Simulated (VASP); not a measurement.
Runs of VASP 6.6.1 on CdBr2. The structure is that of space group R-3m (No. 166), or close to it. The cells are those of the table. 

| cell | gap on the mesh (eV) | pressure (GPa) | largest force (eV/Å) |
| --- | --- | --- | --- |
| a = 6.652 Å, angles 35.6°, 3 atoms | 3.20 | -0.6 | 0.16 |
| a = 6.465 Å, angles 36.1°, 3 atoms | 3.36 | 2.2 | 0.23 |
| a = 6.716 Å, angles 34.2°, 3 atoms | 3.49 | 1.6 | 0.04 |
| a = 6.804 Å, angles 33.8°, 3 atoms | 3.45 | 0.9 | 0.08 |
| a = 6.552 Å, angles 35.6°, 3 atoms | 3.36 | 1.5 | 0.11 |
| a = 6.478 Å, angles 36.6°, 3 atoms | 3.20 | 0.7 | 0.05 |
| a = 6.827 Å, angles 34.7°, 3 atoms | 3.18 | -1.7 | 0.37 |
| a = 6.815 Å, angles 34.2°, 3 atoms | 3.32 | -0.5 | 0.24 |
| a = 6.565 Å, angles 36.1°, 3 atoms | 3.20 | 0.0 | 0.05 |
| a = 6.640 Å, angles 35.1°, 3 atoms | 3.35 | (a) | 0.01 |
| a = 6.739 Å, angles 35.1°, 3 atoms | (b) | -1.1 | 0.27 |
| a = 6.727 Å, angles 34.7°, 3 atoms | (c) | 0.1 | 0.12 |

Alike in all rows: task single point; level r2SCAN; potentials or basis VASP PAW PBE potentials, release 64 (Cd, Br); no spin polarisation; k mesh 6 × 6 × 6; cutoff (eV) 520; smearing gaussian 0.05 eV.

Question: Estimate the missing entries.

Answer: (a) 0.8; (b) 3.19; (c) 3.34.

Caveats: the PAW data sets were made with another functional, which shifts forces and pressure a little.

A k mesh can miss the band edges, and the runs leave out spin-orbit coupling on Br, Cd.

Timing: 12 timed runs behind this (r2SCAN single point; inputs of 3 atoms) needed 6.4 to 20 min of wall time each (median 10 min), on one MPI rank of virtual AMD Turin. Launch command: `mpirun -np 1 vasp_std > vasp.out`. The hosts were shared, so the times are rough.
